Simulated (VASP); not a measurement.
TaN:

```
CELL_PARAMETERS angstrom
0.03372 2.21260 2.42981
2.16093 0.04878 2.41475
2.22172 2.25833 -0.01201
ATOMIC_POSITIONS crystal
Ta 0.50769 0.50855 0.50616
N 0.99231 0.99145 0.99384
```

```yaml
Program: VASP 6.6.1
Task: relaxation of cell and atoms
Functional: PBEsol
Potentials_or_basis: VASP PAW PBE potentials, release 64 (Ta_pv, N)
Cutoff: 600 eV
k_mesh: 14 × 14 × 14
Occupations: gaussian, width 0.15 eV
Spin: no spin polarisation
```

At the start: pressure -21.3 GPa; volume 11.67 Å³/atom.

Q: Where does the relaxation end?

A: Over 16 steps the energy falls by 196.2 meV/atom and the volume is 10.50 Å³/atom (-10.0 %); space group P1 (No. 1, to 0.1 Å) before, Fm-3m (No. 225, to 0.1 Å).

The path:
```tsv
step	energy change (eV)	largest force (eV/Å)	pressure (GPa)	volume (Å³)
1	0.0000	0.7410	-21.35	23.34
2	0.1334	0.9635	65.04	18.43
3	-0.2498	0.7553	7.53	20.88
4	-0.2488	0.9672	16.12	20.33
5	-0.3624	0.5726	7.79	20.61
6	-0.3543	0.1295	-12.91	21.85
7	-0.3818	0.3384	-2.35	21.16
8	-0.3909	0.1178	-0.49	21.03
9	-0.3917	0.0229	0.37	20.98
10	-0.3922	0.0228	-0.32	21.02
11	-0.3922	0.0135	-0.16	21.01
12	-0.3923	0.0098	0.17	20.99
13	-0.3923	0.0084	0.30	20.98
14	-0.3923	0.0044	0.12	20.99
15	-0.3923	0.0022	-0.02	21.00
16	-0.3923	0.0015	0.00	21.00
```

Final structure:
```yaml
crystal:
  lattice:
    - [-0.00048, 2.18956, 2.18985]
    - [2.18907, -0.00052, 2.19049]
    - [2.18970, 2.18918, 0.00069]
  atoms:
    - { symbol: Ta, position: [0.50002, 0.49997, 0.50002] }
    - { symbol: N, position: [0.99998, 0.00003, 0.99998] }
```

Caveat: the highest band is partly filled, so the run has too few bands; the PAW data sets were made with another functional, which shifts forces and pressure a little.

Cost: the PBEsol cell relaxation behind this (2 atoms in its input) took 60 min on one MPI rank of Intel Xeon Platinum 8259CL (Skylake/Cascade Lake). The command was `mpirun -np 1 vasp_std > vasp.out`. The host was shared with other jobs, which can slow a run.
